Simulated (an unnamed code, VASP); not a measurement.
Two plane-wave programs on InAs

```xyz
2
Lattice="0.0000 3.3189 2.5887 3.3189 0.0000 2.5887 3.3189 3.3189 0.0000" Properties=species:S:1:pos:R:3 pbc="T T T"
In    0.0000    0.0000    0.0000
As    4.9783    4.9783    3.8831
```

Alike in both runs: task single point; functional r2SCAN; k mesh 10 × 10 × 10; occupations gaussian, width 0.03 eV; no spin polarisation.

```csv
,VASP,unnamed code
version,VASP 6.6.1,unnamed code
potentials or method,"VASP PAW PBE potentials, release 64 (In_d, As)","scalar-relativistic, plane waves, PAW"
plane-wave cutoff (eV),520,500
valence electrons in the cell,18,28
```

The unnamed code gave:

- gap on the k mesh at the Fermi level (eV): 0.27
- least direct gap on the mesh (eV): 0.70
- pressure (GPa): -1.3
- traceless stress, the component that is largest in VASP (GPa): 3.79

Estimate VASP's values.

gap on the k mesh at the Fermi level (eV): 0.27; least direct gap on the mesh (eV): 0.71; pressure (GPa): -1.3; traceless stress, the component that is largest in VASP (GPa): 3.80.

VASP's potentials were made for PBE, not for r2SCAN. VASP's potentials hold 18 valence electrons a cell and the unnamed code's 28, so a difference there can come from the potentials and not from the codes.

How long it took:

|  | VASP | unnamed code |
| --- | --- | --- |
| wall time | not given | 41 s |
| run on | 1 core | 1 thread |
| processor | AMD EPYC 9R45 (Zen 5) | Intel Xeon at 2.5 GHz (Skylake/Cascade Lake) |
| launch command | `mpirun -np 1 vasp_std > vasp.out` | `dft run input.yaml --threads 1 --pin off --max-ram 2560MiB --backend cpu --events-out ev --progress --plain --runs-dir out` |

Each run was timed once on a host shared with other jobs, which can slow it. A run may also have computed things that aren't shown. The unnamed code was a development build.
